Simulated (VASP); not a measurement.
# LiNbO3 (R3c) in VASP: notebook, part 2 of 2

VASP 6.6.1.

## 4. Single point, r2SCAN

This run uses another cell than the first one, of 10.37 Å³/atom.

File POSCAR:

```
LiNbO3
1.0
    2.5514929516      1.4731051408      4.5971013405
   -2.5514929516      1.4731051408      4.5971013405
    0.0000000000     -2.9462102865      4.5971013389
Li Nb O
2 2 6
Direct
    0.2825588909      0.2825588909      0.2825588909
    0.7825588909      0.7825588909      0.7825588909
    0.0000638409      0.0000638409      0.0000638409
    0.5000638409      0.5000638409      0.5000638409
    0.1048705108      0.3661167833      0.7182049741
    0.7182049741      0.1048705108      0.3661167833
    0.3661167833      0.7182049741      0.1048705108
    0.2182049741      0.8661167833      0.6048705108
    0.8661167833      0.6048705108      0.2182049741
    0.6048705108      0.2182049741      0.8661167833
```

File INCAR.step1:

```
PREC     = Accurate       # precision mode
ENCUT    = 520            # plane-wave cutoff, eV
ISMEAR   = -1             # smearing method
SIGMA    = 0.02           # smearing width, eV
LREAL    = F              # projectors in reciprocal space
LASPH    = T              # aspherical terms in the spheres
NELM     = 60             # most SCF steps
NBANDS   = 45             # bands
GGA      = PE             # functional
ALGO     = Normal         # electronic algorithm
EDIFF    = 1E-4           # SCF threshold, eV
LWAVE    = T              # write WAVECAR
LCHARG   = F              # write CHGCAR
```

File INCAR.step2:

```
PREC     = Accurate       # precision mode
ENCUT    = 520            # plane-wave cutoff, eV
EDIFF    = 1E-6           # SCF threshold, eV
ISMEAR   = -1             # smearing method
SIGMA    = 0.02           # smearing width, eV
LREAL    = F              # projectors in reciprocal space
LASPH    = T              # aspherical terms in the spheres
NELM     = 60             # most SCF steps
ALGO     = Normal         # electronic algorithm
ISIF     = 2              # what is computed and relaxed
LWAVE    = F              # write WAVECAR
LCHARG   = F              # write CHGCAR
METAGGA  = R2SCAN         # meta-GGA
LMIXTAU  = T            
NBANDS   = 45             # bands
ISTART   = 1
```

File KPOINTS:

```
Automatic mesh
0
Gamma
  6 6 6
```

Run with:

```sh
cat potpaw_PBE.64/Li_sv/POTCAR potpaw_PBE.64/Nb_sv/POTCAR potpaw_PBE.64/O/POTCAR > POTCAR
cp INCAR.step1 INCAR
mpirun -np 1 vasp_std > vasp.out
cp INCAR.step2 INCAR
mpirun -np 1 vasp_std > vasp.out
```

It took 25 min on 1 thread of Intel Xeon 8259CL, shared host; peak memory 0.36 GiB.

The run converged. Its results:

```yaml
Free_energy: -118.6294 eV
Largest_force: 0.055 eV/Å
Band_gap_on_the_k_mesh: 4.06 eV (least direct gap 4.12 eV)
```

Forces on the atoms (eV/Å):
```
Li   0.000  0.000  0.031
Li   0.000  0.000  0.031
Nb   0.000  0.000 -0.055
Nb   0.000  0.000 -0.055
O   -0.005  0.016  0.008
O   -0.011 -0.012  0.008
O    0.016 -0.004  0.008
O   -0.016 -0.004  0.008
O    0.005  0.016  0.008
O    0.011 -0.012  0.008
```

Levels at points of the mesh, in eV from the valence-band top:
```csv
k point,band 31,band 32,band 33,band 34,band 35,band 36,band 37,band 38
"(0.00, 0.00, 0.00)",-0.60,-0.53,-0.02,-0.02,4.11,4.11,4.55,5.60
"(0.50, 0.00, 0.00)",-0.28,-0.28,-0.18,-0.18,4.32,4.32,5.21,5.21
"(0.50, 0.50, 0.00)",-0.67,-0.66,-0.45,-0.22,4.18,4.58,5.07,5.08
"(0.50, 0.50, 0.50)",-0.30,-0.30,-0.30,-0.30,5.14,5.14,5.34,5.34
```

Caveat: the cutoff is under 1.25 times the usual one of these potentials, so pressure, stress and relaxed cells hold a basis-set (Pulay) error; the PAW data sets were made with another functional, which shifts forces and pressure a little. A k mesh can miss the band edges.

## 5. Single point, r2SCAN

This run uses another cell than the first one, of 10.58 Å³/atom.

File POSCAR:

```
LiNbO3
1.0
    2.5687332939      1.4830588570      4.6281637797
   -2.5687332939      1.4830588570      4.6281637797
    0.0000000000     -2.9661177190      4.6281637781
Li Nb O
2 2 6
Direct
    0.2820583169      0.2820583169      0.2820583169
    0.7820583169      0.7820583169      0.7820583169
    0.0002089746      0.0002089746      0.0002089746
    0.5002089746      0.5002089746      0.5002089746
    0.1078786715      0.3620505790      0.7196184580
    0.7196184580      0.1078786715      0.3620505790
    0.3620505790      0.7196184580      0.1078786715
    0.2196184580      0.8620505790      0.6078786715
    0.8620505790      0.6078786715      0.2196184580
    0.6078786715      0.2196184580      0.8620505790
```

File INCAR.step1:

```
ALGO = Normal
EDIFF = 1E-4
ENCUT = 520
GGA = PE
ISMEAR = -1
LASPH = True
LCHARG = False
LREAL = False
LWAVE = True
NBANDS = 45
NELM = 80
PREC = Accurate
SIGMA = 0.02
```

File INCAR.step2:

```
ALGO = Normal
EDIFF = 1E-6
ENCUT = 520
ISIF = 2
ISMEAR = -1
ISTART = 1
LASPH = True
LCHARG = True
LELF = True
LMIXTAU = True
LREAL = False
LVHAR = True
LWAVE = False
METAGGA = R2SCAN
NBANDS = 45
NELM = 80
PREC = Accurate
SIGMA = 0.02
```

File KPOINTS:

```
k-points
0
Gamma
  6 6 6
```

Run with:

```sh
cat potpaw_PBE.64/Li_sv/POTCAR potpaw_PBE.64/Nb_sv/POTCAR potpaw_PBE.64/O/POTCAR > POTCAR
cp INCAR.step1 INCAR
mpirun -np 1 vasp_std > vasp.out
cp INCAR.step2 INCAR
mpirun -np 1 vasp_std > vasp.out
```

Wall time 24 min (1 thread of Intel Xeon 8259CL, shared host); peak memory 0.36 GiB.

The run converged. Its results:

```yaml
Free_energy: -118.6459 eV
Largest_force: 0.032 eV/Å
Band_gap_on_the_k_mesh: 4.03 eV (least direct gap 4.07 eV)
```

Forces on the atoms (eV/Å):
```
Li   0.000  0.000 -0.024
Li   0.000  0.000 -0.024
Nb   0.000  0.000 -0.032
Nb   0.000  0.000 -0.032
O   -0.006  0.018  0.019
O   -0.013 -0.014  0.019
O    0.018 -0.004  0.019
O   -0.018 -0.004  0.019
O    0.006  0.018  0.019
O    0.013 -0.014  0.019
```

Levels at points of the mesh, in eV from the valence-band top:
```tsv
k point	band 32	band 33	band 34	band 35	band 36	band 37
(0.00, 0.00, 0.00)	-0.51	-0.01	-0.01	4.06	4.06	4.52
(0.50, 0.00, 0.00)	-0.29	-0.20	-0.20	4.30	4.30	5.16
(0.50, 0.50, 0.00)	-0.67	-0.48	-0.20	4.14	4.57	5.04
(0.50, 0.50, 0.50)	-0.31	-0.31	-0.31	5.09	5.09	5.29
```

Caveat: the cutoff is under 1.25 times the usual one of these potentials, so pressure, stress and relaxed cells hold a basis-set (Pulay) error; the PAW data sets were made with another functional, which shifts forces and pressure a little.

## 6. Overview

| cell | gap on the mesh (eV) | largest force (eV/Å) |
| --- | --- | --- |
| a = 5.385 Å, angles 55.7°, 10 atoms, atomic positions A | 4.09 | 0.05 |
| a = 5.423 Å, angles 55.7°, 10 atoms, atomic positions B | 4.08 | 0.06 |
| a = 5.460 Å, angles 55.7°, 10 atoms, atomic positions C | 4.06 | 0.06 |
| a = 5.497 Å, angles 55.7°, 10 atoms, atomic positions D | 4.03 | 0.03 |

Alike in all rows: task single point; level r2SCAN; potentials or basis VASP PAW PBE potentials, release 64 (Li_sv, Nb_sv, O); no spin polarisation; k mesh 6 × 6 × 6; cutoff (eV) 520; smearing fermi-dirac 0.02 eV.

Caveats: the cutoff is under 1.25 times the usual one of these potentials, so pressure, stress and relaxed cells hold a basis-set (Pulay) error; the PAW data sets were made with another functional, which shifts forces and pressure a little.

Absolute energies hang on the potentials; compare differences alone.
